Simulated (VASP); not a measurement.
Here is a VASP 6.6.1 calculation.

File INCAR:

```
PREC = Accurate ; ENCUT = 520
EDIFF = 1E-6 ; ISMEAR = -1
SIGMA = 0.08 ; LREAL = F
LASPH = T ; NELM = 100
ALGO = Normal ; ISIF = 2
LWAVE = F ; LCHARG = F
GGA = CA ; NBANDS = 33
```

The input KPOINTS:

```
regular mesh
0
Gamma
  13 13 13
```

Contents of POSCAR:

```
TiO2
1.0
   -1.9050334778      1.9050334778      4.7885042294
    1.9050334778     -1.9050334778      4.7885042294
    1.9050334778      1.9050334778     -4.7885042294
Ti O
2 4
Direct
    0.0000000000      0.0000000000      0.0000000000
    0.7500000000      0.2500000000      0.5000000000
    0.2066000000      0.2066000000      0.0000000000
    0.9566000000      0.4566000000      0.5000000000
    0.5434000000      0.0434000000      0.5000000000
    0.7934000000      0.7934000000      0.0000000000
```

Potentials or basis: VASP PAW LDA potentials, release 64 (Ti_sv, O).

Launch:

```bash
$ cat potpaw_LDA.64/Ti_sv/POTCAR potpaw_LDA.64/O/POTCAR > POTCAR
$ mpirun -np 1 vasp_std > vasp.out
```

Problem. Predict the pressure.

Solution. -8.9 GPa.

Problem. Predict the band gap on the k mesh.

Solution. 2.00 eV (least direct gap 2.31 eV).

Problem. Estimate the largest force.

Solution. 0.012 eV/Å.

Stress tensor (GPa, compression positive):
```
-9.87  0.00  0.00
 0.00 -9.87  0.00
 0.00  0.00 -6.87
```

Caveat: the cell stands under tension. A k mesh can miss the band edges.

Run time: the LDA single point behind this (6 atoms in its input) took 6.4 min (wall time) on one MPI rank of Intel Xeon 6975P-C (Granite Rapids). The host was shared with other jobs.
